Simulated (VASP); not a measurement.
Here is a VASP 6.6.1 calculation.

Contents of INCAR:

```
PREC = Accurate ; ENCUT = 600
EDIFF = 1E-8 ; ISMEAR = 0
SIGMA = 0.01 ; LREAL = False
LASPH = True ; NELM = 60
ALGO = Normal ; ISIF = 3
LWAVE = False ; LCHARG = False
GGA = PS ; NBANDS = 16
IBRION = 6 ; NFREE = 2
POTIM = 0.015 ; NSW = 1
```

The input KPOINTS:

```
regular mesh
0
Gamma
  8 8 8
```

File POSCAR:

```
GaP
1.0
    0.0000000000      2.6562080429      2.6562080429
    2.6562080429      0.0000000000      2.6562080429
    2.6562080429      2.6562080429      0.0000000000
Ga P
1 1
Direct
    0.0000000000      0.0000000000      0.0000000000
    0.7500000000      0.7500000000      0.7500000000
```

Potentials or basis: VASP PAW PBE potentials, release 64 (Ga_d, P).

The run is started by

```console
$ cat potpaw_PBE.64/Ga_d/POTCAR potpaw_PBE.64/P/POTCAR > POTCAR
$ mpirun -np 1 vasp_std > vasp.out
```

Task: Predict the elastic constants C11, C12, C44.

Result: 164, 89, 72 GPa.

Task: What does it give for the Voigt bulk modulus?

Result: 114 GPa.

Task: Estimate the highest phonon frequency at Γ, LO-TO splitting left out.

Result: 387 cm⁻¹.

Elastic tensor in Voigt notation (GPa, in the Cartesian axes of the cell as first typed):
```
164  89  89   0   0   0
 89 164  89   0   0   0
 89  89 164   0   0   0
  0   0   0  72   0   0
  0   0   0   0  72   0
  0   0   0   0   0  72
```

Note on the elastic constants: the cell is under a pressure of 6.9 GPa, the mean of the first three numbers on the first "in kB" line of OUTCAR. By convention, VASP's IBRION = 6 tables give the curvature of the energy in logarithmic strain, while the moduli and stability follow from the slopes of stress against strain. In a stressed cell the two differ by the pressure in the nine constants of the upper-left block (C11, C12, …, C33). So 6.9 GPa was added to those nine, and the others, such as C44, are unchanged. That makes C11 164 GPa in place of 157, and the Voigt bulk modulus 114 GPa in place of 107.

Caveat: the cell is under stress, which shifts elastic constants; the PAW data sets were made with another functional, which shifts forces and pressure a little.

Run time: the PBEsol elastic-constant run behind this (2 atoms in its input) needed 25 min (wall time) on one MPI rank of Intel Xeon 8259CL. The host was shared, so the time is rough.
